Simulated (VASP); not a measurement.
**Ir: single point with PBE**

The system is Ir.

```
CELL_PARAMETERS angstrom
0.00000 0.00000 -4.45600
-4.12113 -2.37934 0.00000
0.00000 4.75867 0.00000
ATOMIC_POSITIONS crystal
Ir 0.75000 0.33333 0.33333
Ir 0.75000 0.66667 0.00000
Ir 0.75000 0.00000 0.66667
Ir 0.25000 0.66667 0.66667
Ir 0.25000 0.00000 0.33333
Ir 0.25000 0.33333 0.00000
```

This isn't the form of Ir at room conditions, which is fcc.

- Program: VASP 6.6.1
- Task: single point
- Functional: PBE
- Potentials or basis: VASP PAW PBE potentials, release 64 (Ir)
- Cutoff: 520 eV
- k mesh: 8 × 9 × 9
- Occupations: gaussian, width 0.1 eV
- Spin: no spin polarisation
- Dipole correction: no
- Further INCAR settings: ALGO = Fast; EDIFF = 1e-06; NBANDS = 36

```yaml
Pressure: 0.5 GPa
Band_gap_on_the_k_mesh: zero (bands 27 and 28 overlap by 1.01 eV)
```

Levels at points of the mesh, in eV from the Fermi level:
| k point | band 25 | band 26 | band 27 | band 28 | band 29 | band 30 |
| --- | --- | --- | --- | --- | --- | --- |
| (0.00, 0.00, 0.00) | -0.05 | -0.05 | -0.05 | -0.05 | 0.25 | 0.25 |
| (0.50, 0.00, 0.00) | -0.47 | -0.47 | -0.47 | -0.47 | 0.29 | 0.29 |

It took 2.5 min on 1 thread of Intel(R) Xeon(R) Platinum 8488C (Sapphire Rapids) (shared host), peak memory 0.29 GiB.

Caveat: spin-orbit coupling is left out, which moves the levels of the heavy elements.
